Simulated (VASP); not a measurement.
Here is a VASP 6.6.1 calculation.

The input INCAR:

```
PREC     = Accurate       # precision mode
ENCUT    = 520            # plane-wave cutoff, eV
EDIFF    = 1E-6           # SCF threshold, eV
ISMEAR   = 0              # smearing method
SIGMA    = 0.01           # smearing width, eV
LREAL    = False          # projectors in reciprocal space
LASPH    = True           # aspherical terms in the spheres
NELM     = 80             # most SCF steps
ALGO     = Normal         # electronic algorithm
ISIF     = 2              # what is computed and relaxed
LWAVE    = False          # write WAVECAR
LCHARG   = True           # write CHGCAR
LDIPOL   = True         
IDIPOL   = 3            
DIPOL    = 0.5 0.5 0.285
LELF     = True           # ELF
LVHAR    = True         
LVACPOTAV= True         
NBANDS   = 20             # bands
```

The input KPOINTS:

```
regular mesh
0
Gamma
  12 12 1
```

Contents of POSCAR:

```
Te2Mo
1.0
    3.5613611594      0.0000000000      0.0000000000
   -1.7806805797      3.0842292361      0.0000000000
    0.0000000000      0.0000000000     31.5341825584
Mo Te
1 2
Direct
    0.3333333333      0.6666666667      0.2854045759
    0.6666666667      0.3333333333      0.3421377291
    0.6666666667      0.3333333333      0.2286714228
```

Potentials or basis: VASP PAW LDA potentials, release 64 (Mo_sv, Te).

Command:

```bash
$ cat potpaw_LDA.64/Mo_sv/POTCAR potpaw_LDA.64/Te/POTCAR > POTCAR
$ mpirun -np 1 vasp_std > vasp.out
```

**Question.** Estimate the largest force.

**Answer.** 0.363 eV/Å.

**Question.** Predict the band gap on the k mesh.

**Answer.** 1.04 eV, direct.

Forces in eV/Å, atoms in the order of the input:
```
Mo   0.000  0.000  0.000
Te   0.000  0.000 -0.363
Te   0.000  0.000  0.363
```

Caveat: spin-orbit coupling is left out, which moves the levels of the heavy elements.

Timing: the LDA single point behind this (3 atoms in its input) took 1.9 min of wall time on one MPI rank of Intel Xeon 6975P-C (Granite Rapids). The host was shared, so the time is rough.
